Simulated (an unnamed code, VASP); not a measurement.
# Sc2BiF6 in VASP and in the unnamed code

```
Sc Bi F
1.0
     4.30061    0.00000    0.00000
     0.00000    4.30061    0.00000
     0.00000    0.00000    9.20233
Sc Bi F
2 1 6
Direct
  0.50000 0.50000 0.36799
  0.50000 0.50000 0.63201
  0.00000 0.00000 0.00000
  0.50000 0.00000 0.00000
  0.50000 0.00000 0.50000
  0.00000 0.50000 0.00000
  0.00000 0.50000 0.50000
  0.00000 0.00000 0.25185
  0.00000 0.00000 0.74815
```

Change from the starting cell: ordered vacancies on the cation sites of perovskite (P4/mmm, No. 123).

Alike in both runs: functional PBE; k mesh 10 × 10 × 4; occupations gaussian, width 0.1 eV; no spin polarisation.

The unnamed code relaxed the structure, and its values are those at the end. VASP's run is a single point on that final structure, the one shown.

|  | VASP | unnamed code |
| --- | --- | --- |
| version | VASP 6.6.1 | unnamed code |
| potentials or method | VASP PAW PBE potentials, release 64 (Sc_sv, Bi_d, F) | scalar-relativistic, plane waves, PAW |
| plane-wave cutoff (eV) | 520 | 420 |
| valence electrons in the cell | 79 | 79 |

```csv
,VASP,unnamed code,unnamed code less VASP
gap on the k mesh at the Fermi level (eV),none,none,-
pressure (GPa),0.0,0.0,+0.02
rms of the force components (eV/Å),0.020,0.001,-0.0198
```

A gap of «none» marks a metal or a gap that the smearing closes. The functional is the same, so the differences come from potentials, cutoffs and numerics.

Spin-orbit coupling is off throughout.

Time and hardware:

|  | VASP | unnamed code |
| --- | --- | --- |
| wall time | not given | 209 s |
| run on | 1 core | 1 thread |
| processor | AMD EPYC 7R13 (Zen 3) | Intel Xeon at 2.7 GHz |
| launch command | `mpirun -np 1 vasp_std > vasp.out` | `dft run input.yaml --threads 1 --pin off --max-ram 2560MiB --backend cpu --events-out ev --progress --plain --runs-dir out` |

Each time is that of a single run on a shared host, so it is rough. The unnamed code's time covers its whole relaxation, of 5 steps. The unnamed code was a development build.
